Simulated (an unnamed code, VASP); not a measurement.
CdTe in VASP and in the unnamed code

```xyz
2
Lattice="0.0000 3.2050 3.2050 3.2050 0.0000 3.2050 3.2050 3.2050 0.0000" Properties=species:S:1:pos:R:3 pbc="T T T"
Te    4.7861    4.8412    4.8250
Cd   -0.0088    0.0335    0.0449
```

Change from the starting cell: atoms moved at random, drawn with an rms of 0.05 Å.

Alike in both runs: functional PBE; dispersion D3(BJ); k mesh 6 × 6 × 6; non-collinear spin, spin-orbit coupling.

|  | VASP | unnamed code |
| --- | --- | --- |
| version | VASP 6.6.1 | unnamed code |
| potentials or method | VASP PAW PBE potentials, release 64 (Te, Cd) | unnamed-code PAW |
| plane-wave cutoff (eV) | 520 | 420 |
| occupations | gaussian, width 0.01 eV | fixed |
| valence electrons in the cell | 18 | 36 |
| task | single point | electrostatic potential |

The unnamed code gave:

| Property | Result |
| --- | --- |
| pressure (GPa) | 2.3 |
| traceless stress, the component that is largest in VASP (GPa) | -0.52 |
| rms of the force components (eV/Å) | 0.091 |

Question: Which values does VASP return?

Answer: Pressure (GPa): 2.5; traceless stress, the component that is largest in VASP (GPa): -0.53; rms of the force components (eV/Å): 0.092.

Atom by atom the forces differ by 0.002 eV/Å (rms over components). VASP's potentials hold 18 valence electrons a cell and the unnamed code's 36, so a difference there can come from the potentials and not from the codes.

Run times:

- unnamed code: 155 s of wall time on 1 thread of an Arm Neoverse N1, started by `dft run input.yaml --threads 1 --pin off --max-ram 2560MiB --backend cpu --events-out ev --progress --plain --runs-dir out`.

Each run was timed once on a shared host, so it is rough. A time includes anything else that the run computed. The unnamed code was a development build.
